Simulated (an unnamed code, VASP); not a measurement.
# RhPb3 in VASP and in the unnamed code

```
Rh Pb
1.0
     4.68741    0.00000    0.00000
     0.00000    4.68741    0.00000
     0.00000    0.00000    4.68741
Rh Pb
1 3
Direct
  0.00000 0.00000 0.00000
  0.00000 0.50000 0.50000
  0.50000 0.00000 0.50000
  0.50000 0.50000 0.00000
```

Alike in both runs: task relaxation of cell and atoms; functional PBE; k mesh 10 × 10 × 10; occupations gaussian, width 0.1 eV; no spin polarisation.

|  | VASP | unnamed code |
| --- | --- | --- |
| version | VASP 6.6.1 | unnamed code |
| potentials or method | VASP PAW PBE potentials, release 64 (Rh_pv, Pb_d) | scalar-relativistic, plane waves, PAW |
| plane-wave cutoff (eV) | 600 | 420 |
| valence electrons in the cell | 57 | 59 |

```tsv
	VASP	unnamed code	unnamed code less VASP
gap on the k mesh at the Fermi level, each at its own relaxed structure (eV)	none	none	-
relaxed volume (Å³/atom)	25.42	25.43	+0.006
relaxed length of the cell vector where the two differ most in proportion (Å)	4.667	4.668	+0.0004
```

A gap of «none» marks a metal or a gap that the smearing closes. VASP's potentials hold 57 valence electrons a cell and the unnamed code's 59, so a difference there can come from the potentials and not from the codes.

Spin-orbit coupling is off throughout.

Cost of the runs:

|  | VASP | unnamed code |
| --- | --- | --- |
| wall time | not given | 43 s |
| run on | 1 core | 1 thread |
| processor | Intel Xeon Platinum 8259CL (Skylake/Cascade Lake) | Intel Xeon Platinum 8375C (Ice Lake) |
| launch command | `mpirun -np 1 vasp_std > vasp.out` | `dft run input.yaml --threads 1 --pin off --max-ram 2560MiB --backend cpu --events-out ev --progress --plain --runs-dir out` |

Each run was timed once on a host shared with other jobs, which can slow it. The unnamed code's time covers its whole relaxation, of 4 steps. The unnamed code was a development build.
